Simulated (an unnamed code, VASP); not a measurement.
# Two plane-wave programs on CsPbBr3

File INCAR:

```
  PREC = Accurate
  ENCUT = 450
  EDIFF = 1E-7
  ISMEAR = -1
  SIGMA = 0.05
  LREAL = F
  LASPH = T
  NELM = 120
  ALGO = Normal
  ISIF = 2
  LWAVE = F
  LCHARG = F
  GGA = PS
  IBRION = 2
  NSW = 60
  EDIFFG = -0.01
  GGA_COMPAT = F
  NELMIN = 4
```

KPOINTS

```
regular mesh
0
Gamma
  4 4 4
```

Contents of POSCAR:

```
CsPbBr3
1.0
    5.8113000000      0.0000000000      0.0000000000
    0.0000000000      5.8113000000      0.0000000000
    0.0000000000      0.0000000000      5.8700000000
Pb Cs Br
1 1 3
Direct
    0.5000000000      0.5000000000      0.5000000000
    0.0000000000      0.0000000000      0.0000000000
    0.5000000000      0.5000000000      0.0000000000
    0.5000000000      0.0000000000      0.5000000000
    0.0000000000      0.5000000000      0.5000000000
```

The input input.yaml:

```yaml
crystal:
  lattice:
    - [5.8113, 0.0, 0.0]
    - [0.0, 5.8113, 0.0]
    - [0.0, 0.0, 5.87]
  atoms:
    - { symbol: Pb, position: [0.5, 0.5, 0.5] }
    - { symbol: Cs, position: [0.0, 0.0, 0.0] }
    - { symbol: Br, position: [0.5, 0.5, 0.0] }
    - { symbol: Br, position: [0.5, 0.0, 0.5] }
    - { symbol: Br, position: [0.0, 0.5, 0.5] }
hamiltonian:
  xc: pbesol
  pseudopotentials: { kind: paw }
kpoints:
  mp_grid: { grid: [4, 4, 4] }
scf:
  occupations: { method: fermi_dirac, width: 0.05 }
output:
  forces: true
  stress: true
  eigenvalues: true
relax:
  f_tol: 0.01
  max_steps: 40
```

Alike in both runs: task relaxation of the atoms; functional PBEsol; k mesh 4 × 4 × 4; occupations fermi-dirac, width 0.05 eV; no spin polarisation.

```csv
,VASP,unnamed code
version,VASP 6.6.1,unnamed code
potentials or method,"VASP PAW PBE potentials, release 64 (Pb_d, Cs_sv, Br)",unnamed-code PAW
plane-wave cutoff (eV),450,420
valence electrons in the cell,44,44
```

```tsv
	VASP	unnamed code	unnamed code less VASP
gap on the k mesh at the Fermi level, each at its own relaxed structure (eV)	1.28	1.28	-0.001
```

VASP's potentials were made for PBE, not for PBEsol.

Neither program's run includes spin-orbit coupling. Noted on VASP's run: the relaxation stopped at its first step, so nothing moved. Noted on the unnamed code's run: the relaxation stopped at its first step, so nothing moved.

Time and hardware:

|  | VASP | unnamed code |
| --- | --- | --- |
| wall time | not given | 5 s |
| run on | 1 core | 2 threads |
| processor | Intel Xeon Platinum 8259CL (Skylake/Cascade Lake) | Intel Xeon Platinum 8259CL (Skylake/Cascade Lake) |
| launch command | `mpirun -np 1 vasp_std > vasp.out` | `dft run input.yaml --threads 2 --pin off --max-ram 5632MiB --backend cpu --events-out ev --progress --plain --runs-dir out` |

Each run was timed once on a host shared with other jobs, which can slow it. The unnamed code's time covers its whole relaxation. The unnamed code was a development build.
